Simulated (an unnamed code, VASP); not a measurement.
# Mg2CdSe3 in VASP and in the unnamed code

File INCAR:

```
PREC = Accurate
ENCUT = 600
EDIFF = 1E-6
ISMEAR = 0
SIGMA = 0.1
LREAL = False
LASPH = True
NELM = 100
ALGO = Normal
ISIF = 3
LWAVE = False
LCHARG = False
GGA = PE
IBRION = 2
NSW = 90
EDIFFG = -0.04
```

The input KPOINTS:

```
Automatic mesh
0
Gamma
  6 6 2
```

POSCAR

```
Mg2CdSe3
1.0
    4.0675907000      0.0000000000      0.0000000000
   -2.0337953500      3.5226368800      0.0000000000
    0.0000000000      0.0000000000      9.9635217100
Mg Cd Se
2 1 3
Direct
    0.6666666700      0.3333333300      0.3333333300
    0.3333333300      0.6666666700      0.6666666700
    0.0000000000      0.0000000000      0.0000000000
    0.0000000000      0.0000000000      0.2500000000
    0.6666666700      0.3333333300      0.5833333300
    0.3333333300      0.6666666700      0.9166666700
```

Input for the unnamed code:

```yaml
crystal:
  lattice:
    - [4.0675907, 0.0, 0.0]
    - [-2.03379535, 3.52263688, 0.0]
    - [0.0, 0.0, 9.96352171]
  atoms:
    - { symbol: Mg, position: [0.66666667, 0.33333333, 0.33333333] }
    - { symbol: Mg, position: [0.33333333, 0.66666667, 0.66666667] }
    - { symbol: Cd, position: [0.0, 0.0, 0.0] }
    - { symbol: Se, position: [0.0, 0.0, 0.25] }
    - { symbol: Se, position: [0.66666667, 0.33333333, 0.58333333] }
    - { symbol: Se, position: [0.33333333, 0.66666667, 0.91666667] }
basis:
  ecutwfc: 420
kpoints:
  mp_grid: { grid: [6, 6, 2] }
hamiltonian:
  xc: pbe
scf:
  occupations: { method: gaussian, width: 0.1 }
  lower_state_search: "off"
output:
  forces: true
  stress: true
  eigenvalues: true
relax:
  adjacent_minimum: "off"
  f_tol: 0.04
  max_steps: 70
  cell: { stress_tol: 0.4 }
```

Alike in both runs: task relaxation of cell and atoms; functional PBE; k mesh 6 × 6 × 2; occupations gaussian, width 0.1 eV; no spin polarisation.

|  | VASP | unnamed code |
| --- | --- | --- |
| version | VASP 6.6.1 | unnamed code |
| potentials or method | VASP PAW PBE potentials, release 64 (Mg, Cd, Se), cutoff 600 eV | scalar-relativistic, plane waves, PAW |
| valence electrons in the cell | 34 | 88 |

|  | VASP | unnamed code | unnamed code less VASP |
| --- | --- | --- | --- |
| gap on the k mesh at the Fermi level, each at its own relaxed structure (eV) | 1.48 | 1.50 | +0.018 |
| relaxed volume (Å³/atom) | 27.87 | 27.80 | -0.064 |
| relaxed cell length with the largest relative difference (Å) | 10.490 | 10.468 | -0.0223 |

VASP's potentials hold 34 valence electrons a cell and the unnamed code's 88, so a difference there can come from the potentials and not from the codes.

Noted on VASP's run: the volume moved by over 15 %.

Cost of the runs:

- unnamed code: 71 s of wall time on 1 thread of an Intel Xeon at 2.5 GHz (Skylake/Cascade Lake), started by `dft run input.yaml --threads 1 --pin off --max-ram 2560MiB --backend cpu --events-out ev --progress --plain --runs-dir out`.

Each run was timed once on a host shared with other jobs, which can slow it. The unnamed code's time covers its whole relaxation, of 4 steps. The unnamed code was a development build. These times show the scale of the cost.
